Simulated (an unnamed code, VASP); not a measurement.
**Two plane-wave programs on ZnS**

Contents of INCAR:

```
PREC     = Accurate       # precision mode
ENCUT    = 520            # plane-wave cutoff, eV
EDIFF    = 1E-7           # SCF threshold, eV
ISMEAR   = 0              # smearing method
SIGMA    = 0.05           # smearing width, eV
LREAL    = F              # projectors in reciprocal space
LASPH    = T              # aspherical terms in the spheres
NELM     = 60             # most SCF steps
ALGO     = Normal         # electronic algorithm
ISIF     = 2              # what is computed and relaxed
LWAVE    = F              # write WAVECAR
LCHARG   = T              # write CHGCAR
GGA      = PE             # functional
LELF     = T              # ELF
LVHAR    = T            
NBANDS   = 46             # bands
```

Contents of KPOINTS:

```
Automatic mesh
0
Gamma
  9 9 4
```

Contents of POSCAR:

```
ZnS
1.0
    3.7013647574      0.0000000000      0.0000000000
   -1.8506823787      3.2054759086      0.0000000000
    0.0000000000      0.0000000000     12.8718660802
Zn S
4 4
Direct
    0.0000000000      0.0000000000      0.0000492057
    0.0000000000      0.0000000000      0.5000492057
    0.3333333333      0.6666666667      0.2500242903
    0.6666666667      0.3333333333      0.7500242903
    0.0000000000      0.0000000000      0.1872905901
    0.0000000000      0.0000000000      0.6872905901
    0.3333333333      0.6666666667      0.4376359138
    0.6666666667      0.3333333333      0.9376359138
```

Input for the unnamed code:

```yaml
crystal:
  lattice:
    - [3.7013647574, 0.0, 0.0]
    - [-1.8506823787, 3.2054759086, 0.0]
    - [0.0, 0.0, 12.8718660802]
  atoms:
    - { symbol: Zn, position: [0.0, 0.0, 4.92057e-05] }
    - { symbol: Zn, position: [0.0, 0.0, 0.5000492057] }
    - { symbol: Zn, position: [0.3333333333, 0.6666666667, 0.2500242903] }
    - { symbol: Zn, position: [0.6666666667, 0.3333333333, 0.7500242903] }
    - { symbol: S, position: [0.0, 0.0, 0.1872905901] }
    - { symbol: S, position: [0.0, 0.0, 0.6872905901] }
    - { symbol: S, position: [0.3333333333, 0.6666666667, 0.4376359138] }
    - { symbol: S, position: [0.6666666667, 0.3333333333, 0.9376359138] }
basis:
  ecutwfc: 520.0
kpoints:
  mp_grid: { grid: [9, 9, 4] }
hamiltonian:
  xc: pbe
scf:
  occupations: { method: gaussian, width: 0.05 }
output:
  forces: true
  stress: true
  eigenvalues: true
```

Alike in both runs: task single point; functional PBE; k mesh 9 × 9 × 4; occupations gaussian, width 0.05 eV; no spin polarisation.

|  | VASP | unnamed code |
| --- | --- | --- |
| version | VASP 6.6.1 | unnamed code |
| potentials or method | VASP PAW PBE potentials, release 64 (Zn, S) | scalar-relativistic, plane waves, PAW |
| plane-wave cutoff (eV) | 520 | 520 |
| valence electrons in the cell | 72 | 72 |

VASP gave:

| Quantity | Value |
| --- | --- |
| gap on the k mesh at the Fermi level (eV) | 2.12 |
| least direct gap on the mesh (eV) | 2.12 |
| pressure (GPa) | 5.0 |
| traceless stress, the component that is largest in VASP (GPa) | -5.91 |
| rms of the force components (eV/Å) | 0.232 |

Question: Estimate the unnamed code's values.

Answer: gap on the k mesh at the Fermi level (eV): 2.11; least direct gap on the mesh (eV): 2.11; pressure (GPa): 4.8; traceless stress, the component that is largest in VASP (GPa): -5.87; rms of the force components (eV/Å): 0.228.

Atom by atom the forces differ by 0.004 eV/Å (rms over components).

Cost of the runs:

|  | unnamed code | VASP |
| --- | --- | --- |
| wall time | 11 s | not given |
| run on | 2 threads | 1 core |
| processor | Arm Neoverse V2 | Intel Xeon 8259CL |
| launch command | `dft run input.yaml --threads 2 --pin off --max-ram 4096MiB --backend cpu --events-out ev --progress --plain --runs-dir out` | `mpirun -np 1 vasp_std > vasp.out` |

Each time is that of a single run on a shared host, so it is rough. A time includes anything else that the run computed. The unnamed code was a development build.
